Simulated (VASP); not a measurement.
# HfO2 (Fm-3m) in VASP: notebook, part 2 of 2

VASP 6.6.1. The steps go on from the part before.

## 3. Single point, r2SCAN

This run uses another cell than the first one, of 10.61 Å³/atom.

POSCAR

```
HfO2
1.0
    0.0000000000      2.5150000000      2.5150000000
    2.5150000000      0.0000000000      2.5150000000
    2.5150000000      2.5150000000      0.0000000000
Hf O
1 2
Direct
    0.0000000000      0.0000000000      0.0000000000
    0.2500000000      0.2500000000      0.2500000000
    0.7500000000      0.7500000000      0.7500000000
```

INCAR.step1

```
PREC     = Accurate       # precision mode
ENCUT    = 660            # plane-wave cutoff, eV
ISMEAR   = 0              # smearing method
SIGMA    = 0.1            # smearing width, eV
LREAL    = F              # projectors in reciprocal space
LASPH    = T              # aspherical terms in the spheres
NELM     = 120            # most SCF steps
NBANDS   = 18             # bands
GGA      = PE             # functional
ALGO     = Normal         # electronic algorithm
EDIFF    = 1E-5           # SCF threshold, eV
LWAVE    = T              # write WAVECAR
LCHARG   = F              # write CHGCAR
GGA_COMPAT= F
```

INCAR.step2

```
PREC     = Accurate       # precision mode
ENCUT    = 660            # plane-wave cutoff, eV
EDIFF    = 1E-6           # SCF threshold, eV
ISMEAR   = 0              # smearing method
SIGMA    = 0.1            # smearing width, eV
LREAL    = F              # projectors in reciprocal space
LASPH    = T              # aspherical terms in the spheres
NELM     = 120            # most SCF steps
ALGO     = Normal         # electronic algorithm
ISIF     = 2              # what is computed and relaxed
LWAVE    = F              # write WAVECAR
LCHARG   = T              # write CHGCAR
METAGGA  = R2SCAN         # meta-GGA
LMIXTAU  = T            
LELF     = T              # ELF
LVHAR    = T            
NBANDS   = 18             # bands
ISTART   = 1            
GGA_COMPAT= F
```

KPOINTS

```
Automatic mesh
0
Gamma
  6 6 6
```

Potentials or basis: VASP PAW PBE potentials, release 64 (Hf_pv, O).

Launch:

```sh
$ cat potpaw_PBE.64/Hf_pv/POTCAR potpaw_PBE.64/O/POTCAR > POTCAR
$ cp INCAR.step1 INCAR
$ mpirun -np 1 vasp_std > vasp.out
$ cp INCAR.step2 INCAR
$ mpirun -np 1 vasp_std > vasp.out
```

OUTCAR:

```text
PREC = Accurate
   ENCUT = 660
   EDIFF = 1E-6
   ISMEAR = 0
   LREAL = F
   LASPH = T
   NELM = 120
   ISIF = 2
   METAGGA = R2SCAN
   ISTART = 1

 ion  position               nearest neighbor table
   1  0.000  0.000  0.000-   3 2.18   3 2.18   3 2.18   2 2.18   3 2.18   2 2.18   2 2.18   2 2.18

   2  0.250  0.250  0.250-   1 2.18   1 2.18   1 2.18   1 2.18
   3  0.750  0.750  0.750-   1 2.18   1 2.18   1 2.18   1 2.18

  LATTYP: Found a face centered cubic cell.
 ALAT       =     5.0300000000

  Lattice vectors:

 A1 = (   0.0000000000,   2.5150000000,   2.5150000000)
 A2 = (   2.5150000000,   0.0000000000,   2.5150000000)
 A3 = (   2.5150000000,   2.5150000000,   0.0000000000)

Analysis of symmetry for initial positions (statically):
=====================================================================
 Subroutine PRICEL returns:
 Original cell was already a primitive cell.

 Routine SETGRP: Setting up the symmetry group for a
 face centered cubic supercell.

 Subroutine GETGRP returns: Found 48 space group operations
[... 155 lines left out ...]
  free energy    TOTEN  =       -68.56543854 eV

  energy without entropy =      -68.56543854  energy(sigma->0) =      -68.56543854

 E-fermi :   4.6125     XC(G=0): -12.7165

 val. band max:        4.1091585196   @ k =   0.5000   0.5000   0.0000
 cond. band min:       8.4778355271   @ k =   0.5000   0.5000   0.0000
 fundamental gap:      4.3686770075
 Fermi energy:         4.6125442327

 k-point     1 :       0.0000    0.0000    0.0000
  band No.  band energies     occupation
      1     -26.4303      2.00000
      2     -26.4303      2.00000
      3     -26.4303      2.00000
      4     -15.7673      2.00000
      5     -12.6477      2.00000
      6      -1.4815      2.00000
[... 313 lines left out ...]
      5     -13.6159      2.00000
      6      -1.9526      2.00000
[... 10 lines left out ...]
     17      16.9283      0.00000
     18      17.9425      0.00000

------------------------ aborting loop because EDIFF is reached ----------------------------------------

  FORCE on cell =-STRESS in cart. coord.  units (eV):
  Direction    XX          YY          ZZ          XY          YZ          ZX
  --------------------------------------------------------------------------------------
  -------------------------------------------------------------------------------------
  Total        0.0523826      0.0523826      0.0523826     -0.0000000      0.0000000     -0.0000000
  in kB        2.6378704      2.6378704      2.6378704     -0.0000000      0.0000000     -0.0000000
  external PRESSURE =       2.6378704 kB  Pullay stress =       0.0000000 kB

 VOLUME and BASIS-vectors are now :
 -----------------------------------------------------------------------------
  energy-cutoff  :      660.00
  volume of cell :       31.82
      direct lattice vectors                 reciprocal lattice vectors
     0.000000000  2.515000000  2.515000000    -0.198807157  0.198807157  0.198807157
     2.515000000  0.000000000  2.515000000     0.198807157 -0.198807157  0.198807157
     2.515000000  2.515000000  0.000000000     0.198807157  0.198807157 -0.198807157

 POSITION                                       TOTAL-FORCE (eV/Angst)
 -----------------------------------------------------------------------------------
      0.00000      0.00000      0.00000        -0.000000     -0.000000     -0.000000
      1.25750      1.25750      1.25750        -0.000000      0.000000     -0.000000
      3.77250      3.77250      3.77250         0.000000      0.000000      0.000000
 -----------------------------------------------------------------------------------
    total drift:                                0.000000     -0.000000      0.000000

  FREE ENERGIE OF THE ION-ELECTRON SYSTEM (eV)
  ---------------------------------------------------
  free  energy   TOTEN  =       -68.5654385444 eV

  energy  without entropy=      -68.5654385444  energy(sigma->0) =      -68.56543854
```

OSZICAR.step1:

```text
N       E                     dE             d eps       ncg     rms          rms(c)
DAV:   1     0.107748757858E+03    0.10775E+03   -0.14461E+04   576   0.147E+03
DAV:   2    -0.314042598319E+02   -0.13915E+03   -0.13563E+03   748   0.324E+02
DAV:   3    -0.359449271550E+02   -0.45407E+01   -0.45240E+01   670   0.512E+01
DAV:   4    -0.359717234140E+02   -0.26796E-01   -0.26789E-01   682   0.422E+00
DAV:   5    -0.359719041865E+02   -0.18077E-03   -0.18077E-03   664   0.334E-01    0.504E+01
DAV:   6    -0.303611292897E+02    0.56108E+01   -0.19761E+01   590   0.325E+01    0.431E+01
DAV:   7    -0.302743325488E+02    0.86797E-01   -0.63871E-01   660   0.671E+00    0.296E+01
DAV:   8    -0.302602340665E+02    0.14098E-01   -0.25181E-01   640   0.469E+00    0.926E+00
DAV:   9    -0.302410308190E+02    0.19203E-01   -0.61138E-02   620   0.208E+00    0.262E+00
DAV:  10    -0.302411576531E+02   -0.12683E-03   -0.31795E-03   654   0.435E-01    0.185E-01
DAV:  11    -0.302412026112E+02   -0.44958E-04   -0.16247E-04   662   0.113E-01    0.205E-01
DAV:  12    -0.302412132201E+02   -0.10609E-04   -0.35044E-05   612   0.401E-02    0.175E-02
DAV:  13    -0.302412140878E+02   -0.86772E-06   -0.14443E-06   414   0.950E-03
   1 F= -.30241214E+02 E0= -.30241214E+02  d E =-.276123E-11
```

Run time: 76 s. Hardware: 1 thread of Intel Xeon 8481C, shared host; peak memory 0.18 GiB.

What came out:

| Item | Value |
| --- | --- |
| Free energy | -68.5654 eV |
| Pressure | 0.3 GPa |
| Band gap on the k mesh | 4.37 eV |

Caveat: the PAW data sets were made with another functional, which shifts forces and pressure a little; spin-orbit coupling is left out, which moves the levels of the heavy elements. A k mesh can miss the band edges.
